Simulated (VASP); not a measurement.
A run of VASP 6.6.1 is set up as follows.

The input INCAR:

```
SYSTEM = H3ClO
PREC     = Accurate       ! precision mode
ENCUT    = 1000           ! plane-wave cutoff, eV
EDIFF    = 1E-6           ! SCF threshold, eV
ISMEAR   = -1             ! smearing method
SIGMA    = 0.02           ! smearing width, eV
LREAL    = Auto         
LASPH    = .TRUE.         ! aspherical terms in the spheres
NELM     = 120            ! most SCF steps
ALGO     = Normal         ! electronic algorithm
ISIF     = 2              ! what is computed and relaxed
LWAVE    = .FALSE.        ! write WAVECAR
LCHARG   = .TRUE.         ! write CHGCAR
GGA      = PE             ! functional
IVDW     = 12             ! dispersion correction
LELF     = .TRUE.         ! ELF
LVHAR    = .TRUE.       
NBANDS   = 48             ! bands
GGA_COMPAT= .FALSE.
```

Contents of KPOINTS:

```
regular mesh
0
G
  1 1 1
  0 0 0
```

The input POSCAR:

```
H3ClO
1.0
    6.6312570000      0.0000000000      0.0000000000
    0.0000000000      6.6312570000      0.0000000000
    0.0000000000      0.0000000000      6.6312570000
O H Cl
4 12 4
Direct
    0.8267944496      1.0162717569      0.1199836244
    0.3588215697      0.2941318538      0.3425147002
    0.2289134319      0.1149748875      0.0161825060
    0.0538728125      0.7484998972      0.8657462709
    0.8492316141      0.8787771408      0.0684587807
    0.7392845928      1.0041085149      0.2391937521
    0.4433939922      0.3990852450      0.2809314391
    0.3225474853      0.2052091519      0.2224108137
    0.0871681909      0.1152117454      0.0589533882
    0.2386078597     -0.0201143825     -0.0444917940
    0.0432259135      0.7094726172      0.7236933839
    0.1186243445      0.6324121670      0.9284053740
    0.7508833638      0.1391144993      0.9463313921
    1.1863226526      0.4052126397      0.3766758219
    0.5008511309      1.0342967550      0.5923707488
    0.6006188597      0.4875097038      0.9277911390
    0.7162796402      0.2570809087      0.7770399436
    1.0091580911      0.5276781459      0.3982034147
    0.4901566296      0.8518108725      0.5170256374
    0.5400627756      0.6304404799      1.0593116633
```

Potentials or basis: VASP PAW PBE potentials, release 64 (O_h, H_h, Cl).

Run with:

```sh
$ cat potpaw_PBE.64/O_h/POTCAR potpaw_PBE.64/H_h/POTCAR potpaw_PBE.64/Cl/POTCAR > POTCAR
$ mpirun -np 1 vasp_gam > vasp.out
```

**Question.** Predict the dispersion energy per atom.

**Answer.** -0.050 eV.

**Question.** Estimate the pressure.

**Answer.** -0.2 GPa.

**Question.** Predict the largest force.

**Answer.** 0.357 eV/Å.

Forces in eV/Å, atoms in the order of the input:
```
O   -0.203 -0.019  0.227
O   -0.021 -0.068 -0.203
O   -0.170 -0.190  0.009
O    0.078 -0.062 -0.015
H    0.020  0.012 -0.052
H    0.176 -0.050 -0.250
H    0.070  0.015  0.016
H    0.034  0.071  0.154
H    0.135  0.056 -0.006
H    0.030  0.168  0.037
H   -0.052  0.023  0.013
H   -0.059  0.058  0.026
H   -0.002 -0.034  0.046
H    0.117 -0.109  0.033
H    0.002 -0.317 -0.102
H   -0.040  0.200  0.244
Cl   0.004  0.033 -0.075
Cl  -0.149  0.131  0.014
Cl   0.051  0.336  0.107
Cl  -0.021 -0.256 -0.222
```

Caveat: the k points lie up to 0.95 Å⁻¹ apart, too coarse for converged energies, forces and pressures.

Time and hardware: the PBE+D3(BJ) single point behind this (20 atoms in its input) took 53 s of wall time on one MPI rank of AMD EPYC 9R45 (Zen 5). The host was shared with other jobs, which can slow a run.
